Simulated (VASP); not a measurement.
A run of VASP 6.6.1:

INCAR

```
SYSTEM = HCl4
  ALGO = Normal
  EDIFF = 1E-6
  ENCUT = 500
  GGA = PE
  GGA_COMPAT = .False.
  ISIF = 2
  ISMEAR = 0
  IVDW = 12
  LASPH = .True.
  LCHARG = .False.
  LREAL = .False.
  LWAVE = .False.
  NBANDS = 22
  NELM = 120
  PREC = Accurate
  SIGMA = 0.1
```

The input KPOINTS:

```
k-points
0
Gamma
  4 4 4
  0 0 0
```

File POSCAR:

```
HCl4
1.0
    4.3823367639      0.0000000000      0.0000000000
    0.0000000000      4.3823367639      0.0000000000
    0.0000000000      0.0000000000      4.3823367639
H Cl
1 4
Direct
    0.5000000000      0.5000000000      0.5000000000
    0.0000000000      0.5000000000      0.5000000000
    0.5000000000      0.0000000000      0.5000000000
    0.5000000000      0.5000000000      0.0000000000
    0.0000000000      0.0000000000      0.0000000000
```

Potentials or basis: VASP PAW PBE potentials, release 64 (H, Cl).

Command:

```bash
$ cat potpaw_PBE.64/H/POTCAR potpaw_PBE.64/Cl/POTCAR > POTCAR
$ mpirun -np 1 vasp_std > vasp.out
```

Hardware: 1 thread of Intel Xeon 8481C, with other jobs on the host.

Problem. How long does it take, and how much memory?

Solution. Wall time 18 s on 1 thread of Intel Xeon 8481C, on a shared host, peak memory 0.18 GiB. Counts: scf iterations 13, k points 10.
